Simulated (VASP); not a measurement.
# BN (P6_3mc) in VASP: a series of runs, part 2 of 4

VASP 6.6.1.

## (3) Single point, PBE

File INCAR:

```
PREC     = Accurate       # precision mode
ENCUT    = 600            # plane-wave cutoff, eV
EDIFF    = 1E-6           # SCF threshold, eV
ISMEAR   = 0              # smearing method
SIGMA    = 0.05           # smearing width, eV
LREAL    = F              # projectors in reciprocal space
LASPH    = T              # aspherical terms in the spheres
NELM     = 120            # most SCF steps
ALGO     = Normal         # electronic algorithm
ISIF     = 2              # what is computed and relaxed
LWAVE    = F              # write WAVECAR
LCHARG   = F              # write CHGCAR
GGA      = PE             # functional
NBANDS   = 16             # bands
GGA_COMPAT= F
```

File KPOINTS:

```
Automatic mesh
0
Gamma
  12 12 6
```

File POSCAR:

```
BN
1.0
    2.4899120878      0.0000000000      0.0000000000
   -1.2449560439      2.1563271213      0.0000000000
    0.0000000000      0.0000000000      4.4469829889
B N
2 2
Direct
    0.6666666667      0.3333333333      0.9998064452
    0.3333333333      0.6666666667      0.4998064452
    0.6666666667      0.3333333333      0.6133579732
    0.3333333333      0.6666666667      0.1133579732
```

Potentials or basis: VASP PAW PBE potentials, release 64 (B, N).

Command:

```console
$ cat potpaw_PBE.64/B/POTCAR potpaw_PBE.64/N/POTCAR > POTCAR
$ mpirun -np 1 vasp_std > vasp.out
```

OUTCAR:

```text
PREC = Accurate
   ENCUT = 600
   EDIFF = 1E-6
   ISMEAR = 0
   LREAL = F
   LASPH = T
   NELM = 120
   ISIF = 2
   GGA = PE

 ion  position               nearest neighbor table
   1  0.667  0.333  1.000-   4 1.52   4 1.52   4 1.52   3 1.72
   2  0.333  0.667  0.500-   3 1.52   3 1.52   3 1.52   4 1.72
   3  0.667  0.333  0.613-   2 1.52   2 1.52   2 1.52   1 1.72
   4  0.333  0.667  0.113-   1 1.52   1 1.52   1 1.52   2 1.72

  LATTYP: Found a hexagonal cell.
 ALAT       =     2.4899120878
 C/A-ratio  =     1.7860000000

  Lattice vectors:

 A1 = (   2.4899120878,   0.0000000000,   0.0000000000)
 A2 = (  -1.2449560439,   2.1563271213,   0.0000000000)
 A3 = (   0.0000000000,   0.0000000000,   4.4469829889)

Analysis of symmetry for initial positions (statically):
=====================================================================
 Subroutine PRICEL returns:
 Original cell was already a primitive cell.

 Routine SETGRP: Setting up the symmetry group for a
 hexagonal supercell.

 Subroutine GETGRP returns: Found 12 space group operations
 (whereof  6 operations were pure point group operations)
 out of a pool of 24 trial point group operations.

The static configuration has the point symmetry C_3v.
 The point group associated with its full space group is C_6v.

Analysis of symmetry for dynamics (positions and initial velocities):
=====================================================================
 Subroutine PRICEL returns:
 Original cell was already a primitive cell.

 Routine SETGRP: Setting up the symmetry group for a
 hexagonal supercell.

 Subroutine GETGRP returns: Found 12 space group operations
 (whereof  6 operations were pure point group operations)
 out of a pool of 24 trial point group operations.

The dynamic configuration has the point symmetry C_3v.
 The point group associated with its full space group is C_6v.

 Subroutine INISYM returns: Found 12 space group operations
 (whereof  6 operations are pure point group operations),
 and found     1 'primitive' translations

----------------------------------------------------------------------------------------

                                     Primitive cell

  volume of cell :      23.8761

  direct lattice vectors                    reciprocal lattice vectors
     2.489912088  0.000000000  0.000000000     0.401620605  0.231875765  0.000000000
    -1.244956044  2.156327121  0.000000000     0.000000000  0.463751529  0.000000000
     0.000000000  0.000000000  4.446982989     0.000000000  0.000000000  0.224871560

  length of vectors
     2.489912088  2.489912088  4.446982989     0.463751529  0.463751529  0.224871560

  position of ions in fractional coordinates (direct lattice)
     0.666666667  0.333333333  0.999806445
     0.333333333  0.666666667  0.499806445
     0.666666667  0.333333333  0.613357973
     0.333333333  0.666666667  0.113357973

  ion indices of the primitive-cell ions
   primitive index   ion index
                 1           1
                 2           2
                 3           3
                 4           4

----------------------------------------------------------------------------------------

 KPOINTS: Automatic mesh

Automatic generation of k-mesh.
 Grid dimensions read from file:
 generate k-points for:   12   12    6

 Generating k-lattice:

  Cartesian coordinates                     Fractional coordinates (reciprocal lattice)
     0.033468384  0.019322980  0.000000000     0.083333333  0.000000000  0.000000000
     0.000000000  0.038645961  0.000000000     0.000000000  0.083333333  0.000000000
     0.000000000  0.000000000  0.037478593     0.000000000  0.000000000  0.166666667

  Length of vectors
     0.038645961  0.038645961  0.037478593

  Shift w.r.t. Gamma in fractional coordinates (k-lattice)
     0.000000000  0.000000000  0.000000000

 Subroutine IBZKPT returns following result:
 ===========================================

 Found     76 irreducible k-points:

 Following reciprocal coordinates:
            Coordinates               Weight
  0.000000  0.000000  0.000000      1.000000
  0.083333  0.000000  0.000000      6.000000
  0.166667  0.000000  0.000000      6.000000
  0.250000  0.000000  0.000000      6.000000
  0.333333  0.000000  0.000000      6.000000
  0.416667  0.000000  0.000000      6.000000
[... 16 lines left out ...]
  0.250000  0.000000  0.166667     12.000000
  0.333333  0.000000  0.166667     12.000000
 [... further k-points ...]
   k-points           NKPTS =     76   k-points in BZ     NKDIM =     76   number of bands    NBANDS=     16
   number of dos      NEDOS =    301   number of ions     NIONS =      4
   total plane-waves  NPLWV =  14400
   dimension x,y,z NGX =    20 NGY =   20 NGZ =   36
   dimension x,y,z NGXF=    40 NGYF=   40 NGZF=   72
   ions per type =               2   2
   NGX,Y,Z   is equivalent  to a cutoff of  13.35, 13.35, 13.46 a.u.
   NGXF,Y,Z  is equivalent  to a cutoff of  26.71, 26.71, 26.92 a.u.
 SYSTEM =  unknown system
   PREC   = accura    normal or accurate (medium, high low for compatibility)
   ISTART =      0    job   : 0-new  1-cont  2-samecut
   ICHARG =      2    charge: 1-file 2-atom 10-const
   ISPIN  =      1    spin polarized calculation?
   LNONCOLLINEAR =      F non collinear calculations
   LSORBIT =      F    spin-orbit coupling
   LASPH  =      T    aspherical Exc in radial PAW
   ENCUT  =  600.0 eV  44.10 Ry    6.64 a.u.   4.97  4.97  8.88*2*pi/ulx,y,z
   NELM   =    120;   NELMIN=  2; NELMDL= -5     # of ELM steps
   EDIFF  = 0.1E-05   stopping-criterion for ELM
   LREAL  =      F    real-space projection
   EDIFFG = 0.1E-04   stopping-criterion for IOM
   NSW    =      0    number of steps for IOM
   IBRION =     -1    ionic relax: 0-MD 1-quasi-New 2-CG
   NFREE  =      0    steps in history (QN), initial steepest desc. (CG)
   ISIF   =      2    stress and relaxation
   ISYM   =      2    0-nonsym 1-usesym 2-fastsym
   POTIM  = 0.5000    time-step for ionic-motion
   TEBEG  =    0.0;   TEEND  =   0.0 temperature during run
   PSTRESS=    0.0 pullay stress
   NELECT =      16.0000    total number of electrons
   NUPDOWN=      -1.0000    fix difference up-down
   EMIN   =  10.00;   EMAX   =-10.00  energy-range for DOS
   EFERMI =   0.00;   METHOD = LEGACY
   ISMEAR =     0;   SIGMA  =   0.05  broadening in eV -4-tet -1-fermi 0-gaus
   EFERMI_NEDOS =   21; number of points for ismear=-14 and -15
   IALGO  =     38    algorithm
   IMIX   =      4    mixing-type and parameters
     AMIX     =   0.40;   BMIX     =  1.00
     AMIX_MAG =   1.60;   BMIX_MAG =  1.00
  volume/ion in A,a.u.               =       5.97        40.28
  Fermi-wavevector in a.u.,A,eV,Ry     =   1.432606  2.707233 27.924055  2.052360
  Thomas-Fermi vector in A             =   2.552215
   LORBIT       =      0    0 simple, 1 ext, 2 COOP (PROOUT), +10 PAW based schemes
   GGA     = PE    functional components
   LHFCALC =     F    Hartree Fock is set to
   AEXX    =    0.0000 exact exchange contribution
   IVDW    =     0    specifies the selected vdW correction
   LEPSILON=     F    determine dielectric tensor
   LRPA    =     F    only Hartree local field effects (RPA)
 non-spin polarized calculation
 Gauss-broadening in eV      SIGMA  =   0.05
  energy-cutoff  :      600.00
  volume of cell :       23.88
 maximum number of plane-waves:       825
 NGX is ok and might be reduce to    20

 number of electron      15.9999998 magnetization

 Free energy of the ion-electron system (eV)
  ---------------------------------------------------
  ext. energy  EPLUGINS =         0.00000000
  ---------------------------------------------------
  free energy    TOTEN  =       -34.54638618 eV

  energy without entropy =      -34.54638618  energy(sigma->0) =      -34.54638618

 E-fermi :   7.5322     XC(G=0): -12.7521

 val. band max:        7.2543349285   @ k =   0.0000   0.0000   0.0000
 cond. band min:      12.9967961081   @ k =   0.3333   0.3333   0.0000
 fundamental gap:      5.7424611796
 Fermi energy:         7.5321519921

 k-point     1 :       0.0000    0.0000    0.0000
  band No.  band energies     occupation
      1     -12.9208      2.00000
      2      -9.5066      2.00000
      3      -3.3716      2.00000
      4       5.7585      2.00000
      5       5.7585      2.00000
      6       7.2280      2.00000
[... 8 lines left out ...]
     15      19.2989      0.00000
     16      22.2828      0.00000
[... 420 lines left out ...]
  band No.  band energies     occupation
      1     -10.3956      2.00000
      2      -8.0808      2.00000
      3      -1.0701      2.00000
      4       0.0657      2.00000
      5       1.0997      2.00000
      6       3.4357      2.00000
[... 8 lines left out ...]
     15      23.4942      0.00000
     16      23.7101      0.00000

 [... further k-points ...]
[... 5 lines left out ...]
  --------------------------------------------------------------------------------------
  -------------------------------------------------------------------------------------
  Total        4.0489447      4.0489447     -5.2683931      0.0000000      0.0000000      0.0000000
  in kB      271.6991632    271.6991633   -353.5286576      0.0000000      0.0000000      0.0000000
  external PRESSURE =      63.2898896 kB  Pullay stress =       0.0000000 kB

 VOLUME and BASIS-vectors are now :
 -----------------------------------------------------------------------------
  energy-cutoff  :      600.00
  volume of cell :       23.88
      direct lattice vectors                 reciprocal lattice vectors
     2.489912088  0.000000000  0.000000000     0.401620605  0.231875765  0.000000000
    -1.244956044  2.156327121  0.000000000     0.000000000  0.463751529  0.000000000
     0.000000000  0.000000000  4.446982989     0.000000000  0.000000000  0.224871560

 POSITION                                       TOTAL-FORCE (eV/Angst)
 -----------------------------------------------------------------------------------
      1.24496      0.71878      4.44612         0.000000     -0.000000     -0.580685
     -0.00000      1.43755      2.22263        -0.000000     -0.000000     -0.580685
      1.24496      0.71878      2.72759         0.000000      0.000000      0.580685
     -0.00000      1.43755      0.50410         0.000000      0.000000      0.580685
 -----------------------------------------------------------------------------------
    total drift:                               -0.000000     -0.000000      0.000504

  FREE ENERGIE OF THE ION-ELECTRON SYSTEM (eV)
  ---------------------------------------------------
  free  energy   TOTEN  =       -34.5463861818 eV

  energy  without entropy=      -34.5463861818  energy(sigma->0) =      -34.54638618
```

It took 42 s on 1 thread of Intel Xeon 8481C, shared host; peak memory 0.15 GiB.

Results:

| Item | Value |
| --- | --- |
| Free energy | -34.5464 eV |
| Pressure | 6.3 GPa |
| Largest force | 0.581 eV/Å |
| Band gap on the k mesh | 5.74 eV (least direct gap 6.02 eV) |

Forces in eV/Å, atoms in the order of the input:
```
B    0.000  0.000 -0.581
B    0.000  0.000 -0.581
N    0.000  0.000  0.581
N    0.000  0.000  0.581
```

Caveat: the stress differs along the axes, from -35 to 27 GPa.

## (4) Single point, PBE

File INCAR:

```
SYSTEM = BN
ALGO = Normal
EDIFF = 1E-6
ENCUT = 600
GGA = PE
GGA_COMPAT = .FALSE.
ISIF = 2
ISMEAR = 0
LASPH = .TRUE.
LCHARG = .TRUE.
LELF = .TRUE.
LREAL = .FALSE.
LVHAR = .TRUE.
LWAVE = .FALSE.
NBANDS = 16
NELM = 120
PREC = Accurate
SIGMA = 0.05
```

File KPOINTS:

```
k-points
0
G
  12 12 6
  0 0 0
```

File POSCAR:

```
BN
1.0
    2.6266166594      0.0000000000      0.0000000000
   -1.3133083297      2.2747167531      0.0000000000
    0.0000000000      0.0000000000      3.9961345856
B N
2 2
Direct
    0.6666666667      0.3333333333      0.9998064452
    0.3333333333      0.6666666667      0.4998064452
    0.6666666667      0.3333333333      0.6488647181
    0.3333333333      0.6666666667      0.1488647181
```

Command:

```console
$ cat potpaw_PBE.64/B/POTCAR potpaw_PBE.64/N/POTCAR > POTCAR
$ mpirun -np 1 vasp_std > vasp.out
```

Run time: 16 s. Hardware: 1 thread of Intel Xeon 8481C, shared host; peak memory 0.16 GiB.

It converged, with:

- Free energy: -34.1027 eV
- Pressure: 12.8 GPa
- Largest force: 3.996 eV/Å
- Band gap on the k mesh: 4.05 eV (least direct gap 6.82 eV)

Forces on the atoms (eV/Å):
```
B    0.000  0.000  3.996
B    0.000  0.000  3.996
N    0.000  0.000 -3.996
N    0.000  0.000 -3.996
```

Stress tensor (GPa, compression positive):
```
-23.43   0.00   0.00
  0.00 -23.43   0.00
  0.00   0.00  85.28
```

Levels at points of the mesh, in eV from the valence-band top:
| k point | band 5 | band 6 | band 7 | band 8 | band 9 | band 10 | band 11 | band 12 |
| --- | --- | --- | --- | --- | --- | --- | --- | --- |
| (0.00, 0.00, 0.00) | -3.02 | -1.66 | 0.00 | 0.00 | 7.03 | 7.03 | 7.58 | 9.08 |
| (0.50, 0.00, 0.00) | -7.11 | -5.65 | -5.50 | -1.50 | 5.57 | 7.38 | 8.31 | 10.31 |
| (0.00, 0.00, 0.50) | -1.74 | -1.74 | -1.74 | -1.74 | 8.05 | 8.05 | 9.06 | 9.06 |
| (0.50, 0.00, 0.50) | -4.02 | -4.02 | -3.97 | -3.97 | 6.14 | 6.14 | 10.82 | 10.82 |

Caveat: the stress differs along the axes, from -23 to 85 GPa; forces of over 1 eV/Å act on the atoms, so gaps and moduli don't describe the material at rest. A k mesh can miss the band edges.

(Continued in part 3 of 4.)
